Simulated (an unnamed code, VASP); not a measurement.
**Two plane-wave programs on TeW**

```
Te W
1.0
     4.42647    0.00000    0.00000
    -2.21323    3.83343    0.00000
     0.00000    0.00000    5.14356
Te W
2 2
Cartesian
  2.2132 1.2778 3.8577
  0.0000 2.5556 1.2859
  0.0000 0.0000 2.5718
  0.0000 0.0000 0.0000
```

Alike in both runs: functional PBE; k mesh 5 × 5 × 3; occupations gaussian, width 0.2 eV; no spin polarisation.

The unnamed code relaxed the structure, and its values are those at the end. VASP's run is a single point on that final structure, the one shown.

```csv
,VASP,unnamed code
version,VASP 6.6.1,unnamed code
potentials or method,"VASP PAW PBE potentials, release 64 (Te, W_sv)","scalar-relativistic, plane waves, PAW"
plane-wave cutoff (eV),500,420
valence electrons in the cell,40,60
```

VASP gave:

| Property | Result |
| --- | --- |
| gap on the k mesh at the Fermi level (eV) | none |
| pressure (GPa) | 0.5 |

Problem. What did the unnamed code give for the same quantities?

Solution. gap on the k mesh at the Fermi level (eV): none; pressure (GPa): 0.4.

A gap of «none» marks a metal or a gap that the smearing closes. VASP's potentials hold 40 valence electrons a cell and the unnamed code's 60, so a difference there can come from the potentials and not from the codes.

The k mesh is coarse, so the values compare programs but aren't converged. Neither program's run includes spin-orbit coupling.

Time and hardware:

|  | unnamed code | VASP |
| --- | --- | --- |
| wall time | 8.3 s | not given |
| run on | 1 thread | 1 core |
| processor | Intel Xeon 6975P-C (Granite Rapids) | AMD EPYC 7R13 (Zen 3) |
| launch command | `dft run input.yaml --threads 1 --pin off --max-ram 2560MiB --backend cpu --events-out ev --progress --plain --runs-dir out` | `mpirun -np 1 vasp_std > vasp.out` |

Each run was timed once on a shared host, so it is rough. The unnamed code's time covers its whole relaxation, of 6 steps. The unnamed code was a development build. These times show the scale of the cost.
